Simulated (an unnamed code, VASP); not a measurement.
# Two plane-wave programs on SnTe

POSCAR

```
SnTe
1.0
    0.0000000000      3.1923133075      3.1923133075
    3.1923133075      0.0000000000      3.1923133075
    3.1923133075      3.1923133075      0.0000000000
Te Sn
1 1
Direct
    0.5000000000      0.5000000000      0.5000000000
    0.0000000000      0.0000000000      0.0000000000
```

Contents of INCAR.step1:

```
SYSTEM = SnTe
ALGO     = Normal         ! electronic algorithm
EDIFF    = 1E-4           ! SCF threshold, eV
ENCUT    = 520            ! plane-wave cutoff, eV
GGA      = PE             ! functional
ISMEAR   = -1             ! smearing method
LASPH    = .TRUE.         ! aspherical terms in the spheres
LCHARG   = .FALSE.        ! write CHGCAR
LREAL    = .FALSE.        ! projectors in reciprocal space
LWAVE    = .TRUE.         ! write WAVECAR
NBANDS   = 17             ! bands
NELM     = 60             ! most SCF steps
PREC     = Accurate       ! precision mode
SIGMA    = 0.05           ! smearing width, eV
```

File INCAR.step2:

```
SYSTEM = SnTe
ALGO     = Normal         ! electronic algorithm
EDIFF    = 1E-6           ! SCF threshold, eV
ENCUT    = 520            ! plane-wave cutoff, eV
ISIF     = 2              ! what is computed and relaxed
ISMEAR   = -1             ! smearing method
ISTART   = 1            
LASPH    = .TRUE.         ! aspherical terms in the spheres
LCHARG   = .FALSE.        ! write CHGCAR
LMIXTAU  = .TRUE.       
LREAL    = .FALSE.        ! projectors in reciprocal space
LWAVE    = .FALSE.        ! write WAVECAR
METAGGA  = R2SCAN         ! meta-GGA
NBANDS   = 17             ! bands
NELM     = 60             ! most SCF steps
PREC     = Accurate       ! precision mode
SIGMA    = 0.05           ! smearing width, eV
```

The input KPOINTS:

```
k-points
0
G
  7 7 7
  0 0 0
```

Contents of input.yaml:

```yaml
crystal:
  lattice:
    - [0.0, 3.1923133075, 3.1923133075]
    - [3.1923133075, 0.0, 3.1923133075]
    - [3.1923133075, 3.1923133075, 0.0]
  atoms:
    - { symbol: Te, position: [0.5, 0.5, 0.5] }
    - { symbol: Sn, position: [0.0, 0.0, 0.0] }
hamiltonian:
  xc: r2scan
  pseudopotentials: { kind: paw }
kpoints:
  mp_grid: { grid: [7, 7, 7] }
scf:
  occupations: { method: fermi_dirac, width: 0.05 }
output:
  forces: true
  stress: true
  eigenvalues: true
```

Alike in both runs: task single point; functional r2SCAN; k mesh 7 × 7 × 7; occupations fermi-dirac, width 0.05 eV; no spin polarisation.

|  | VASP | unnamed code |
| --- | --- | --- |
| version | VASP 6.6.1 | unnamed code |
| potentials or method | VASP PAW PBE potentials, release 64 (Te, Sn_d) | unnamed-code PAW |
| plane-wave cutoff (eV) | 520 | 500 |
| valence electrons in the cell | 20 | 30 |

|  | VASP | unnamed code | unnamed code less VASP |
| --- | --- | --- | --- |
| pressure (GPa) | -0.3 | -0.3 | -0.01 |

VASP's potentials were made for PBE, not for r2SCAN. With one functional, cell and mesh, what is left measures potentials, basis and numerics. VASP's potentials hold 20 valence electrons a cell and the unnamed code's 30, so a difference there can come from the potentials and not from the codes.

Spin-orbit coupling is off throughout.

How long it took:

- unnamed code: 3.5 s of wall time on 2 threads of an Arm Neoverse V1, started by `dft run input.yaml --threads 2 --pin off --max-ram 5632MiB --backend cpu --events-out ev --progress --plain --runs-dir out`.

Each run was timed once on a host shared with other jobs, which can slow it. A run may also have computed things that aren't shown. The unnamed code was a development build. These times show the scale of the cost.
